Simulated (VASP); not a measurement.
SiB4Mo: single point with PBE

SiB4Mo:

```xyz
6
Lattice="0.0000 2.9545 2.9545 2.9545 0.0000 2.9545 2.9545 2.9545 0.0000" Properties=species:S:1:pos:R:3 pbc="T T T"
Si    0.0000    0.0000    0.0000
B     2.2955    3.6134    3.6134
B     2.2955    2.2955    2.2955
B     3.6134    2.2955    3.6134
B     3.6134    3.6134    2.2955
Mo    4.4317    4.4317    4.4317
```

The cell was generated, and may not be a known phase.

```json
{
 "Program": "VASP 6.6.1",
 "Task": "single point",
 "Functional": "PBE",
 "Potentials or basis": "VASP PAW PBE potentials, release 64 (Si, B, Mo_sv)",
 "Cutoff": "500 eV",
 "k mesh": "6 × 6 × 6",
 "Occupations": "gaussian, width 0.1 eV",
 "Spin": "collinear spin",
 "Starting moments": "[0.0, 0.0, 0.0, 0.0, 0.0, 1.0] μB"
}
```

```json
{"Pressure": "0.1 GPa", "Largest force": "0.051 eV/Å", "Band gap on the k mesh": "zero (filled and empty bands overlap)", "Net moment": "0.00 μB per cell", "Valence electrons inside the program's atomic spheres": "Si 1.58; B 1.75; Mo 12.84"}
```

Forces in eV/Å, atoms in the order of the input:
```
Si   0.000  0.000  0.000
B   -0.030  0.030  0.030
B   -0.030 -0.030 -0.030
B    0.030 -0.030  0.030
B    0.030  0.030 -0.030
Mo   0.000  0.000  0.000
```

Levels at points of the mesh, in eV from the Fermi level:
Spin up:
```csv
k point,band 13,band 14,band 15,band 16,band 17,band 18
"(0.00, 0.00, 0.00)",-3.41,-3.41,-2.73,0.70,0.70,0.70
"(0.50, 0.00, 0.00)",-3.46,-3.46,0.10,1.60,2.60,2.60
"(0.50, 0.50, 0.00)",-3.17,-1.24,-0.98,-0.30,1.80,1.80
```
Spin down:
```csv
k point,band 11,band 12,band 13,band 14,band 15,band 16,band 17,band 18,band 19,band 20
"(0.00, 0.00, 0.00)",-5.80,-3.41,-3.41,-3.41,-2.73,0.70,0.70,0.70,3.77,3.77
"(0.50, 0.00, 0.00)",-6.05,-4.34,-3.46,-3.46,0.10,1.60,2.60,2.60,2.98,2.98
"(0.50, 0.50, 0.00)",-3.19,-3.19,-3.17,-1.24,-0.98,-0.30,1.80,1.80,2.52,3.97
```

Run time: 64 s on 1 thread of Intel Xeon 8481C (shared host), peak memory 0.2 GiB.
